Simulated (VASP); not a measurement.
# LiF: single point with r2SCAN

Crystal: LiF.

```
CELL_PARAMETERS angstrom
0.00000 1.98651 1.98651
1.98651 0.00000 1.98651
1.98651 1.98651 0.00000
ATOMIC_POSITIONS crystal
Li 0.00000 0.00000 0.00000
F 0.50000 0.50000 0.50000
```

```json
{"Program": "VASP 6.6.1", "Task": "single point", "Functional": "r2SCAN", "Potentials or basis": "VASP PAW PBE potentials, release 64 (Li_sv, F)", "Cutoff": "520 eV", "k mesh": "10 × 10 × 10", "Occupations": "gaussian, width 0.01 eV", "Spin": "no spin polarisation"}
```

```json
{"Band gap on the k mesh": "10.67 eV"}
```

Levels at points of the mesh, in eV from the valence-band top:
```csv
k point,band 1,band 2,band 3,band 4,band 5,band 6,band 7,band 8,band 9,band 10
"(0.00, 0.00, 0.00)",-41.98,-21.21,0.00,0.00,0.00,10.67,25.90,25.90,25.90,26.67
"(0.50, 0.00, 0.00)",-41.92,-20.77,-2.62,-0.26,-0.26,12.07,18.66,20.79,20.79,33.07
"(0.50, 0.50, 0.00)",-41.90,-20.48,-3.18,-1.07,-1.07,16.48,17.65,19.65,22.44,22.44
```

Run time: 32 s on 1 thread of Intel Xeon 6975P-C (shared host), peak memory 0.13 GiB.

 A k mesh can miss the band edges.
